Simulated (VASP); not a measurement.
Runs of VASP 6.6.1 on Sb. The structure is that of space group Im-3m (No. 229), or close to it. The cells are those of the table. This isn't the form of Sb at room conditions, which is rhombohedral.

| cell | gap on the mesh (eV) | pressure (GPa) |
| --- | --- | --- |
| a = 3.338 Å, angles 109.5°, 1 atom | none | -5.6 |
| a = 3.144 Å, angles 109.5°, 1 atom | none | (a) |
| a = 3.193 Å, angles 110.7, 110.7, 107.0°, 1 atom | none | 2.8 |
| a = 3.177 Å, angles 109.1, 109.1, 110.3°, 1 atom | none | 4.0 |

Alike in all rows: task single point; level PBEsol; potentials or basis VASP PAW PBE potentials, release 64 (Sb); no spin polarisation; k mesh 18 × 18 × 18; cutoff (eV) 500; smearing gaussian 0.15 eV.

Problem. Fill in the values left out.

Solution. (a) 6.9.

Caveats: the PAW data sets were made with another functional, which shifts forces and pressure a little; spin-orbit coupling is left out, which moves the levels of the heavy elements; an odd number of electrons without spin polarisation forces a metal; a magnetic or distorted state may lie lower; the cell stands under pressure (at least some runs); the cell stands under tension (at least some runs).

A k mesh can miss the band edges, and the runs leave out spin-orbit coupling on Sb.

A gap of «none» marks levels without a gap at the run's occupations.

Timing: 4 timed runs behind this (PBEsol single point) took 17 to 34 s of wall time each, on one MPI rank of Intel Xeon (Emerald Rapids) or Intel Xeon 8481C. Launch command: `mpirun -np 1 vasp_std > vasp.out`. The hosts were shared with other jobs, which can slow a run.
